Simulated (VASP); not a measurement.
GaN, 4 atoms in the cell. The structure is hexagonal, space group P6_3mc (No. 186). The conventional cell has a = 3.189 Å, b = 3.189 Å, c = 5.192 Å, α = 90.00°, β = 90.00°, γ = 120.00°. Ga (site symmetry 3m) has 4 N at 1.95 to 1.96 Å within 2.6 Å. Within 2.6 Å of N (site symmetry 3m) lie 4 Ga at 1.95 to 1.96 Å. 

* Program: VASP 6.6.1
* Task: single point
* Functional: PBE
* Dispersion: D3(BJ)
* Potentials or basis: VASP PAW PBE potentials, release 64 (Ga_d, N)
* Cutoff: 600 eV
* k mesh: 6 × 6 × 4
* Occupations: gaussian, width 0.1 eV
* Spin: no spin polarisation
* Dipole correction: no
* Further INCAR settings: ALGO = Normal; EDIFF = 1e-06; NBANDS = 26

Potentials or basis: VASP PAW PBE potentials, release 64 (Ga_d, N).

The run is started by

```bash
$ cat potpaw_PBE.64/Ga_d/POTCAR potpaw_PBE.64/N/POTCAR > POTCAR
$ mpirun -np 1 vasp_std > vasp.out
```

Hardware: 1 thread of Intel Xeon 8259CL, on a shared host.

**Question.** Estimate the wall time of this run.

**Answer.** Wall time 69 s on 1 thread of Intel Xeon 8259CL (shared host), peak memory 0.19 GiB. Counts: scf iterations 14, k points 21.
